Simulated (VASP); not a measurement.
Wanted: the native input for a VASP 6.6.1 run.

```
Task                   : relaxation of the atoms
Functional             : PBE
Potentials or basis    : VASP PAW PBE potentials, release 64 (Sn_d, O)
Cutoff                 : 520 eV
k mesh                 : 1 × 1 × 1, shifted
Occupations            : gaussian, width 0.01 eV
Spin                   : no spin polarisation
Dipole correction      : no
Further INCAR settings : ALGO = Normal; EDIFF = 1e-07; IBRION = 2; EDIFFG = -0.03; NSW = 100
```

The structure of Sn7O16 (a cell with a defect) lies in POSCAR:

```
Sn7O16
1.0
    4.8274600300      4.8274600300      0.0000000000
   -4.8274600300      4.8274600300      0.0000000000
    0.0000000000      0.0000000000      6.4759066800
Sn O
7 16
Direct
    0.0000000000      0.5000000000      0.2500000000
    0.5000000000      0.0000000000      0.2500000000
    0.0000000000      0.0000000000      0.0000000000
    0.5000000000      0.5000000000      0.0000000000
    0.0000000000      0.5000000000      0.7500000000
    0.5000000000      0.0000000000      0.7500000000
    0.0000000000      0.0000000000      0.5000000000
    0.0000000000      0.8065971000      0.2500000000
    0.5000000000      0.3065971000      0.2500000000
    0.0000000000      0.1934029000      0.2500000000
    0.5000000000      0.6934029000      0.2500000000
    0.3065971000      0.0000000000      0.0000000000
    0.8065971000      0.5000000000      0.0000000000
    0.1934029000      0.5000000000      0.0000000000
    0.6934029000      0.0000000000      0.0000000000
    0.0000000000      0.8065971000      0.7500000000
    0.5000000000      0.3065971000      0.7500000000
    0.0000000000      0.1934029000      0.7500000000
    0.5000000000      0.6934029000      0.7500000000
    0.3065971000      0.0000000000      0.5000000000
    0.8065971000      0.5000000000      0.5000000000
    0.1934029000      0.5000000000      0.5000000000
    0.6934029000      0.0000000000      0.5000000000
```

One way to write it, as run:

INCAR

```
PREC = Accurate ; ENCUT = 520
EDIFF = 1E-7 ; ISMEAR = 0
SIGMA = 0.01 ; LREAL = False
LASPH = True ; NELM = 120
ALGO = Normal ; ISIF = 2
LWAVE = False ; LCHARG = False
GGA = PE ; IBRION = 2
NSW = 100 ; EDIFFG = -0.03
GGA_COMPAT = False ; NELMIN = 4
```

KPOINTS

```
Automatic mesh
0
Gamma
  1 1 1
  0.25 0.25 0.25
```

Potentials or basis: VASP PAW PBE potentials, release 64 (Sn_d, O).

Launch:

```sh
$ cat potpaw_PBE.64/Sn_d/POTCAR potpaw_PBE.64/O/POTCAR > POTCAR
$ mpirun -np 1 vasp_std > vasp.out
```

Results of the run:

| Item | Value |
| --- | --- |
| Energy gained by relaxing | 9.0 meV/atom |
| Ionic steps | 10 |
| Pressure after relaxing | 2.1 GPa |
| Largest force after relaxing | 0.021 eV/Å |

Caveat: the k points lie up to 0.97 Å⁻¹ apart, too coarse for converged energies, forces and pressures.

Wall time 12 min on 1 thread of Oxide Virtual Turin-like Processor (shared host), peak memory 0.37 GiB.
